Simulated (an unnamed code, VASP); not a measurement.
## Br: VASP beside the unnamed code

```
Br
1.0
     2.58005   -5.50272    0.00000
     2.58005    5.50272    0.00000
     0.00000    0.00000    3.66709
Br
6
Direct
  0.10192 0.32163 0.50000
  0.89808 0.67837 0.50000
  0.32163 0.10192 0.50000
  0.67837 0.89808 0.50000
  0.00000 0.50000 0.00000
  0.50000 0.00000 0.00000
```

Alike in both runs: task single point; functional PBE; k mesh 4 × 4 × 6; occupations gaussian, width 0.1 eV; no spin polarisation.

|  | VASP | unnamed code |
| --- | --- | --- |
| version | VASP 6.6.1 | unnamed code |
| potentials or method | VASP PAW PBE potentials, release 64 (Br) | scalar-relativistic, plane waves, PAW |
| plane-wave cutoff (eV) | 520 | 420 |
| valence electrons in the cell | 42 | 42 |

```csv
,VASP,unnamed code,unnamed code less VASP
gap on the k mesh at the Fermi level (eV),none,none,-
rms of the force components (eV/Å),3.294,3.283,-0.0105
```

Atom by atom the forces differ by 0.011 eV/Å (rms over components). A gap of «none» marks a metal or a gap that the smearing closes. The functional is the same, so the differences come from potentials, cutoffs and numerics.

Cost of the runs:

- unnamed code: 4.2 s of wall time on 1 thread of an Arm Neoverse V2, started by `dft run input.yaml --threads 1 --pin off --max-ram 2560MiB --backend cpu --events-out ev --progress --plain --runs-dir out`.

Each time is that of a single run on a host shared with other jobs, which can slow it. A time includes anything else that the run computed. The unnamed code was a development build.
